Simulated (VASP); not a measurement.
The system is TiHg2.

```xyz
3
Lattice="0.0000 3.1634 3.1634 3.1634 0.0000 3.1634 3.1634 3.1634 0.0000" Properties=species:S:1:pos:R:3 pbc="T T T"
Ti    0.0000    0.0000    0.0000
Hg    1.5817    1.5817    1.5817
Hg    4.7450    4.7450    4.7450
```

* Program: VASP 6.6.1
* Task: relaxation of cell and atoms
* Functional: r2SCAN
* Potentials or basis: VASP PAW PBE potentials, release 64 (Ti_sv, Hg_sv_GW)
* Cutoff: 600 eV
* k mesh: 6 × 6 × 6
* Occupations: gaussian, width 0.1 eV
* Spin: no spin polarisation

At the start: pressure 5.5 GPa; volume 21.10 Å³/atom.

Question: How do energy, volume and symmetry change on relaxing?

Answer: Over 3 steps the energy falls by 20.6 meV/atom and the volume is 22.38 Å³/atom (+6.1 %); space group Fm-3m (No. 225, to 0.1 Å) before and after.

Step by step:
```
step  energy change (eV)  largest force (eV/Å)  pressure (GPa)  volume (Å³)
   1              0.0000                0.0000            5.49        63.31
   2             -0.0300                0.0000           -3.22        70.17
   3             -0.0618                0.0000           -0.01        67.14
```

Final structure:
```
Ti Hg
1.0
     0.00000    3.22598    3.22598
     3.22598    0.00000    3.22598
     3.22598    3.22598    0.00000
Ti Hg
1 2
Cartesian
  0.0000 0.0000 0.0000
  1.6130 1.6130 1.6130
  4.8390 4.8390 4.8390
```

Caveat: the PAW data sets were made with another functional, which shifts forces and pressure a little.

Time and hardware: the r2SCAN cell relaxation behind this (3 atoms in its input) took 13 min of wall time on one MPI rank of Intel Xeon Platinum 8375C (Ice Lake). Launch command: `mpirun -np 1 vasp_std > vasp.out`. The host was shared with other jobs, which can slow a run.
